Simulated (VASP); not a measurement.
Input of a VASP 6.6.1 run:

The input INCAR:

```
  PREC = Accurate
  ENCUT = 500
  EDIFF = 1E-6
  ISMEAR = -1
  SIGMA = 0.03
  LREAL = False
  LASPH = True
  NELM = 120
  ALGO = Normal
  ISIF = 2
  LWAVE = False
  LCHARG = True
  GGA = PS
  LELF = True
  LVHAR = True
  NBANDS = 22
  GGA_COMPAT = False
```

KPOINTS

```
regular mesh
0
Gamma
  6 6 6
```

Contents of POSCAR:

```
HgH4Pt
1.0
    0.0000000000      3.0530258524      3.0530258524
    3.0530258524      0.0000000000      3.0530258524
    3.0530258524      3.0530258524      0.0000000000
Hg H Pt
1 4 1
Direct
    0.0000000000      0.0000000000      0.0000000000
    0.4252548794      0.7242353619      0.4252548794
    0.4252548794      0.4252548794      0.7242353619
    0.7242353619      0.4252548794      0.4252548794
    0.4252548794      0.4252548794      0.4252548794
    0.7500000000      0.7500000000      0.7500000000
```

Potentials or basis: VASP PAW PBE potentials, release 64 (Hg, H, Pt).

Run with:

```sh
$ cat potpaw_PBE.64/Hg/POTCAR potpaw_PBE.64/H/POTCAR potpaw_PBE.64/Pt/POTCAR > POTCAR
$ mpirun -np 1 vasp_std > vasp.out
```

**Question.** Estimate the largest force.

**Answer.** 0.004 eV/Å.

**Question.** Predict the band gap on the k mesh.

**Answer.** Zero (bands 13 and 14 overlap by 3.14 eV).

**Question.** Estimate the pressure.

**Answer.** 0.5 GPa.

Forces in eV/Å, atoms in the order of the input:
```
Hg   0.000  0.000  0.000
H    0.002 -0.002  0.002
H    0.002  0.002 -0.002
H   -0.002  0.002  0.002
H   -0.002 -0.002 -0.002
Pt   0.000  0.000  0.000
```

Caveat: the PAW data sets were made with another functional, which shifts forces and pressure a little; spin-orbit coupling is left out, which moves the levels of the heavy elements.

Time and hardware: the PBEsol single point behind this (6 atoms in its input) took 10 s of wall time on one MPI rank of Intel Xeon 8481C. The host was shared, so the time is rough.
